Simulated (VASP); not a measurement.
TePb:

```
CELL_PARAMETERS angstrom
4.00229 0.00000 0.00000
0.00000 4.00229 0.00000
0.00000 0.00000 4.00229
ATOMIC_POSITIONS crystal
Pb 0.00000 0.00000 0.00000
Te 0.50000 0.50000 0.50000
```

| Quantity | Value |
| --- | --- |
| Program | VASP 6.6.1 |
| Task | relaxation of cell and atoms |
| Functional | RPBE |
| Potentials or basis | VASP PAW PBE potentials, release 64 (Pb_d, Te) |
| Cutoff | 600 eV |
| k mesh | 7 × 7 × 7 |
| Occupations | fermi-dirac, width 0.05 eV |
| Spin | no spin polarisation |

At the start: pressure 1.5 GPa; volume 32.05 Å³/atom.

Problem. Where does the relaxation end?

Solution. Over 3 steps the energy falls by 5.7 meV/atom and the volume is 33.30 Å³/atom (+3.9 %); space group Pm-3m (No. 221, to 0.1 Å) before and after.

The path:
| step | energy change (eV) | largest force (eV/Å) | pressure (GPa) | volume (Å³) |
| --- | --- | --- | --- | --- |
| 1 | 0.0000 | 0.0000 | 1.51 | 64.11 |
| 2 | -0.0113 | 0.0000 | -0.19 | 66.96 |
| 3 | -0.0115 | 0.0000 | 0.00 | 66.61 |

Final structure:
```xyz
2
Lattice="4.0536 0.0000 0.0000 0.0000 4.0536 0.0000 0.0000 0.0000 4.0536" Properties=species:S:1:pos:R:3 pbc="T T T"
Pb    0.0000    0.0000    0.0000
Te    2.0268    2.0268    2.0268
```

Caveat: the PAW data sets were made with another functional, which shifts forces and pressure a little.

The RPBE cell relaxation behind this (2 atoms in its input) took 16 s (wall time) on one MPI rank of Intel Xeon 6975P-C (Granite Rapids). Launch command: `mpirun -np 1 vasp_std > vasp.out`. The host was shared with other jobs.
